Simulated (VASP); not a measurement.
# Ga35N35F (a cell with a defect) in VASP: single point with PBE

Aim: the single point of Ga35N35F (a cell with a defect) with PBE.

Everything below comes from runs of VASP 6.6.1. Logs are shortened: lines on timing, memory, paths and dates and some standing lists are left out, and cuts for length are marked.

## (1) The cell of the first run

The cell holds a defect, 71 atoms: a = 9.656 Å, b = 9.656 Å, c = 10.487 Å, α = 90.00°, β = 90.00°, γ = 120.00°.

## (2) Single point, PBE

Input file INCAR:

```
SYSTEM = Ga35N35F
PREC = Accurate ; ENCUT = 520
EDIFF = 1E-6 ; ISMEAR = 0
SIGMA = 0.01 ; LREAL = Auto
LASPH = .True. ; NELM = 100
ALGO = Normal ; ISIF = 2
LWAVE = .False. ; LCHARG = .False.
GGA = PE ; NBANDS = 360
NELECT = 636.0
```

Input file KPOINTS:

```
Automatic mesh
0
Gamma
  1 1 1
  0.25 0.25 0.25
```

Input file POSCAR:

```
Ga35N35F
1.0
    9.6558640382      0.0000000010      0.0000000000
   -4.8279320182      8.3622235510      0.0000000000
    0.0000000000      0.0000000000     10.4870679900
Ga N F
35 35 1
Direct
    0.2242477962      0.1110692399      0.2487039923
    0.1002018696      0.2008821966      0.5066024935
    0.2243423426      0.1111763399      0.7514978946
    0.1104689305      0.2207710308      0.9980842450
    0.2241292099      0.4449451950      0.2284489631
    0.1003454837      0.5671258799      0.5065926819
    0.2260986176      0.4463768996      0.7485728235
    0.1107420620      0.5569923749      0.9980967969
    0.2242320530      0.7794331428      0.2488946050
    0.1099464398      0.8888563148      0.5006661272
    0.2243866084      0.7799669270      0.7515659054
    0.1110482839      0.8892019600      1.0003735218
    0.5558434952      0.1105909692      0.2501539066
    0.4432914608      0.2243960195      0.5031724595
    0.5564625429      0.1115293220      0.7509637170
    0.4451523052      0.2221889016      0.9997202354
    0.5571335195      0.4435062295      0.2512271117
    0.5572727001      0.4452768458      0.7480377265
    0.4477903699      0.5569956486      0.9958982786
    0.5565231902      0.7781383181      0.2514491985
    0.4431839516      0.8868117164      0.5031711877
    0.5570109523      0.7781483838      0.7484309370
    0.4453850865      0.8898534552      1.0000059994
    0.8877966921      0.1099782476      0.2501881694
    0.7765202390      0.2222111233      0.5010633026
    0.8878803908      0.1109802851      0.7513166663
    0.7778804790      0.2225747715      1.0007484381
    0.8882323180      0.4440264068      0.2498477618
    0.7740249179      0.5569365989      0.5013308521
    0.8879308926      0.4433749255      0.7512479433
    0.7790775305      0.5567366112      1.0000531969
    0.8893311383      0.7777174601      0.2499536877
    0.7742728699      0.8856962707      0.5015398947
    0.8895737036      0.7781186400      0.7507782875
    0.7787539750      0.8895057411      1.0000912561
    0.2228122303      0.1119607061      0.4378092813
    0.1110791396      0.2209277648      0.1889825270
    0.2224470759      0.1112255409      0.9386790438
    0.1121679385      0.2232494042      0.6888763372
    0.1115868242      0.5562739362      0.1889483313
    0.2220754126      0.4445759369      0.9402001328
    0.1123101792      0.5556840315      0.6887392756
    0.2225608265      0.7784745336      0.4379180427
    0.1117942403      0.8890024600      0.1888983249
    0.2227167515      0.7787492160      0.9388496733
    0.1120703903      0.8893591252      0.6883836354
    0.5548101160      0.1112869250      0.4387442053
    0.4445789325      0.2211791331      0.1872690223
    0.5564127603      0.1117475319      0.9387443824
    0.4450543208      0.2218927157      0.6895820966
    0.5644422431      0.4325666973      0.4334120782
    0.4472341099      0.5561434066      0.1886608942
    0.5573769671      0.4440789196      0.9386137948
    0.4472022981      0.5570225659      0.7043162523
    0.5641388365      0.7995491133      0.4340430290
    0.4449816374      0.8889302119      0.1880228826
    0.5570783687      0.7799325284      0.9395388430
    0.4451524198      0.8897878518      0.6897669626
    0.8893853335      0.1130444082      0.4387734079
    0.7784533759      0.2222811877      0.1892213348
    0.8891165861      0.1117297929      0.9388109971
    0.7783993557      0.2224645306      0.6886615751
    0.8891789029      0.4442146865      0.4384004639
    0.7797192512      0.5564130320      0.1877019970
    0.8893662800      0.4446217149      0.9387306466
    0.7801473617      0.5563503421      0.6886980729
    0.8888085014      0.7783681331      0.4386435789
    0.7787407557      0.8887708074      0.1882350338
    0.8896797231      0.7785837816      0.9385819662
    0.7798530142      0.8902365281      0.6890248852
    0.1987859733      0.4332161589      0.4314770790
```

Potentials or basis: VASP PAW PBE potentials, release 64 (Ga_d, N, F).

Launch:

```bash
> cat potpaw_PBE.64/Ga_d/POTCAR potpaw_PBE.64/N/POTCAR potpaw_PBE.64/F/POTCAR > POTCAR
> mpirun -np 1 vasp_std > vasp.out
```

OUTCAR:

```text
SYSTEM = Ga35N35F
   PREC = Accurate
   ENCUT = 520
   EDIFF = 1E-6
   ISMEAR = 0
   LREAL = Auto
   LASPH = .True.
   NELM = 100
   ISIF = 2
   GGA = PE
   NELECT = 636.0

 ion  position               nearest neighbor table
   1  0.224  0.111  0.249-  48 1.95  44 1.96  37 1.97  36 1.98
   2  0.100  0.201  0.507-  59 1.91  36 1.92  39 1.92  71 2.10
   3  0.224  0.111  0.751-  50 1.96  38 1.96  46 1.97  39 1.99
   4  0.110  0.221  0.998-  61 1.95  38 1.95  41 1.97  37 2.00
   5  0.224  0.445  0.228-  52 1.91  40 1.92  37 1.92  71 2.14
   6  0.100  0.567  0.507-  63 1.91  43 1.92  42 1.92  71 2.10
[... 51 lines left out ...]
  58  0.445  0.890  0.690-  11 1.96  21 1.96  15 1.96  22 1.97
  59  0.889  0.113  0.439-   2 1.91  25 1.97  24 1.98  33 2.01
  60  0.778  0.222  0.189-  28 1.96  24 1.96  13 1.97  27 1.98
  61  0.889  0.112  0.939-   4 1.95  35 1.97  26 1.97  27 1.97
  62  0.778  0.222  0.689-  30 1.96  26 1.96  25 1.97  15 1.97
  63  0.889  0.444  0.438-   6 1.91  25 1.97  28 1.98  29 2.02
  64  0.780  0.556  0.188-  28 1.96  32 1.96  31 1.97  17 1.98
  65  0.889  0.445  0.939-   8 1.95  30 1.97  27 1.97  31 1.97
  66  0.780  0.556  0.689-  30 1.96  18 1.96  34 1.97  29 1.97
  67  0.889  0.778  0.439-  10 1.96  29 1.97  33 1.97  32 1.98
  68  0.779  0.889  0.188-  24 1.96  32 1.96  20 1.97  35 1.97
  69  0.890  0.779  0.939-  12 1.96  31 1.96  35 1.96  34 1.97
  70  0.780  0.890  0.689-  26 1.96  22 1.96  34 1.96  33 1.97
  71  0.199  0.433  0.431-   2 2.10   6 2.10   5 2.14

  LATTYP: Found a hexagonal cell.
 ALAT       =     9.6558640382
 C/A-ratio  =     1.0860828144

  Lattice vectors:

 A1 = (   9.6558640382,   0.0000000010,   0.0000000000)
 A2 = (  -4.8279320182,   8.3622235510,   0.0000000000)
 A3 = (   0.0000000000,   0.0000000000,  10.4870679900)

Analysis of symmetry for initial positions (statically):
=====================================================================
 Subroutine PRICEL returns:
 Original cell was already a primitive cell.

 Routine SETGRP: Setting up the symmetry group for a
 hexagonal supercell.

 Subroutine GETGRP returns: Found  1 space group operations
 (whereof  1 operations were pure point group operations)
 out of a pool of 24 trial point group operations.

The static configuration has the point symmetry C_1 .

Analysis of symmetry for dynamics (positions and initial velocities):
=====================================================================
 Subroutine PRICEL returns:
[... 232 lines left out ...]
   IBRION =     -1    ionic relax: 0-MD 1-quasi-New 2-CG
   NFREE  =      0    steps in history (QN), initial steepest desc. (CG)
   ISIF   =      2    stress and relaxation
   ISYM   =      2    0-nonsym 1-usesym 2-fastsym
   POTIM  = 0.5000    time-step for ionic-motion
   TEBEG  =    0.0;   TEEND  =   0.0 temperature during run
   PSTRESS=    0.0 pullay stress
   NELECT =     636.0000    total number of electrons
   NUPDOWN=      -1.0000    fix difference up-down
   EMIN   =  10.00;   EMAX   =-10.00  energy-range for DOS
   EFERMI =   0.00;   METHOD = LEGACY
   ISMEAR =     0;   SIGMA  =   0.01  broadening in eV -4-tet -1-fermi 0-gaus
   EFERMI_NEDOS =   21; number of points for ismear=-14 and -15
   IALGO  =     38    algorithm
   IMIX   =      4    mixing-type and parameters
     AMIX     =   0.40;   BMIX     =  1.00
     AMIX_MAG =   1.60;   BMIX_MAG =  1.00
  volume/ion in A,a.u.               =      11.93        80.48
  Fermi-wavevector in a.u.,A,eV,Ry     =   1.488121  2.812141 30.130152  2.214504
  Thomas-Fermi vector in A             =   2.601196
   LORBIT       =      0    0 simple, 1 ext, 2 COOP (PROOUT), +10 PAW based schemes
   GGA     = PE    functional components
   LHFCALC =     F    Hartree Fock is set to
   AEXX    =    0.0000 exact exchange contribution
   IVDW    =     0    specifies the selected vdW correction
   LEPSILON=     F    determine dielectric tensor
   LRPA    =     F    only Hartree local field effects (RPA)
 non-spin polarized calculation
 Gauss-broadening in eV      SIGMA  =   0.01
  energy-cutoff  :      520.00
  volume of cell :      846.77
 maximum number of plane-waves:     22813
   NGX = 35   NGY = 35   NGZ = 39

 number of electron     635.9999743 magnetization

 Free energy of the ion-electron system (eV)
  ---------------------------------------------------
  ext. energy  EPLUGINS =         0.00000000
  ---------------------------------------------------
  free energy    TOTEN  =      -432.85381230 eV

  energy without entropy =     -432.85381230  energy(sigma->0) =     -432.85381230

 E-fermi :   4.7810     XC(G=0): -11.3624

 val. band max:        4.7199695586   @ k =   0.5000  -0.2500   0.2500
 cond. band min:       4.8301662874   @ k =  -0.2500   0.5000   0.2500
 fundamental gap:      0.1101967288
 Fermi energy:         4.7809737052

 k-point     1 :       0.2500    0.2500    0.2500
  band No.  band energies     occupation
      1     -19.4087      2.00000
      2     -10.8223      2.00000
      3     -10.6642      2.00000
      4     -10.6137      2.00000
      5     -10.5731      2.00000
      6     -10.4676      2.00000
[... 1987 lines left out ...]
    329       9.7044      0.00000
    330       9.7803      0.00000
 [bands above 330 left out]

------------------------ aborting loop because EDIFF is reached ----------------------------------------

  FORCE on cell =-STRESS in cart. coord.  units (eV):
  Direction    XX          YY          ZZ          XY          YZ          ZX
  --------------------------------------------------------------------------------------
  -------------------------------------------------------------------------------------
  Total       -5.6229463     -7.1392814     -4.3280192      1.1131122      0.3343933      0.3163650
  in kB      -10.6391645    -13.5082187     -8.1890357      2.1061172      0.6327049      0.5985935
  external PRESSURE =     -10.7788063 kB  Pullay stress =       0.0000000 kB

 VOLUME and BASIS-vectors are now :
 -----------------------------------------------------------------------------
  energy-cutoff  :      520.00
  volume of cell :      846.77
      direct lattice vectors                 reciprocal lattice vectors
     9.655864038  0.000000001  0.000000000     0.103564010  0.059792709  0.000000000
    -4.827932018  8.362223551  0.000000000    -0.000000000  0.119585418  0.000000000
     0.000000000  0.000000000 10.487067990     0.000000000  0.000000000  0.095355537

 POSITION                                       TOTAL-FORCE (eV/Angst)
 -----------------------------------------------------------------------------------
      1.62907      0.92879      2.60818        -0.011575     -0.022965      0.017655
     -0.00231      1.67982      5.31277         0.056671     -0.023436      0.005326
      1.62947      0.92968      7.88101        -0.005835     -0.012323      0.007289
      0.00081      1.84614     10.46698        -0.000198     -0.014269     -0.008325
      0.01600      3.72073      2.39576        -0.003460     -0.006393     -0.034470
     -1.76912      4.74243      5.31267        -0.036231      0.004795     -0.001197
[... 63 lines left out ...]
      3.23215      7.44436      7.22585        -0.003334      0.003659     -0.003425
     -0.17209      3.62265      4.52493         0.033527      0.007908      0.017697
 -----------------------------------------------------------------------------------
    total drift:                               -0.010650     -0.004707     -0.031796

  FREE ENERGIE OF THE ION-ELECTRON SYSTEM (eV)
  ---------------------------------------------------
  free  energy   TOTEN  =      -432.8538123001 eV

  energy  without entropy=     -432.8538123001  energy(sigma->0) =     -432.85381230
```

Wall time 2.1 h (1 thread of Intel Xeon Platinum 8175M at 2.50GHz (Skylake/Cascade Lake), shared host); peak memory 1.6 GiB.

What came out:

| Quantity | Value |
| --- | --- |
| Free energy | -432.8538 eV |
| Largest force | 0.098 eV/Å |

Forces in eV/Å, atoms in the order of the input:
```
Ga  -0.012 -0.023  0.018
Ga   0.057 -0.023  0.005
Ga  -0.006 -0.012  0.007
Ga   0.000 -0.014 -0.008
Ga  -0.003 -0.006 -0.034
Ga  -0.036  0.005 -0.001
Ga  -0.027 -0.006 -0.018
Ga  -0.006  0.005 -0.010
Ga  -0.016  0.004 -0.001
Ga  -0.007 -0.007 -0.010
Ga  -0.004  0.001  0.011
Ga   0.008 -0.008  0.009
Ga  -0.021  0.028  0.020
Ga   0.035 -0.001 -0.045
Ga   0.008  0.001 -0.004
Ga   0.005  0.011 -0.012
Ga  -0.028  0.019 -0.034
Ga   0.008  0.009 -0.009
Ga   0.004  0.013  0.020
Ga  -0.013  0.017  0.058
Ga   0.010  0.010 -0.007
Ga  -0.009  0.070  0.001
Ga  -0.017  0.009  0.021
Ga  -0.030 -0.013 -0.013
Ga  -0.026  0.002 -0.010
Ga  -0.016  0.011  0.007
Ga   0.006 -0.004  0.002
Ga  -0.030 -0.012  0.018
Ga   0.022 -0.033 -0.018
Ga   0.000  0.010 -0.003
Ga   0.004 -0.015 -0.025
Ga  -0.022  0.010 -0.002
Ga  -0.014 -0.058 -0.021
Ga  -0.002  0.000 -0.007
Ga   0.017 -0.010  0.032
N   -0.015  0.013  0.004
N   -0.003  0.033  0.007
N    0.019 -0.002  0.004
N    0.007  0.012 -0.005
N    0.001  0.011  0.014
N    0.016 -0.003 -0.017
N    0.002  0.003  0.015
N    0.032 -0.009 -0.005
N   -0.008  0.001 -0.001
N    0.006 -0.016 -0.001
N   -0.006  0.014  0.003
N    0.018  0.000  0.000
N    0.009  0.033  0.037
N    0.012 -0.020 -0.007
N   -0.011  0.010  0.022
N    0.037 -0.069  0.059
N   -0.018 -0.010 -0.004
N   -0.003 -0.007  0.043
N    0.013 -0.041 -0.004
N    0.028  0.033 -0.025
N   -0.039 -0.005 -0.044
N    0.008 -0.019 -0.062
N   -0.010 -0.005  0.017
N    0.009 -0.008 -0.028
N    0.000  0.003 -0.008
N    0.007 -0.001 -0.002
N   -0.010  0.005  0.008
N    0.040  0.008  0.015
N   -0.039 -0.019  0.026
N    0.000  0.007  0.000
N   -0.023  0.003  0.013
N    0.011  0.022  0.007
N    0.027  0.032 -0.023
N    0.011 -0.009 -0.009
N   -0.003  0.004 -0.003
F    0.034  0.008  0.018
```

Levels at points of the mesh, in eV from the Fermi level:
```
           k point  band 315  band 316  band 317  band 318  band 319  band 320  band 321  band 322
(0.25, 0.25, 0.25)     -0.60     -0.44     -0.40     -0.06      0.11      3.03      3.72      3.91
```

Caveat: the cell carries a net charge on a neutralising background, which shifts energy and pressure; the cell is charged against a uniform background, so pressure and absolute levels hang on convention.
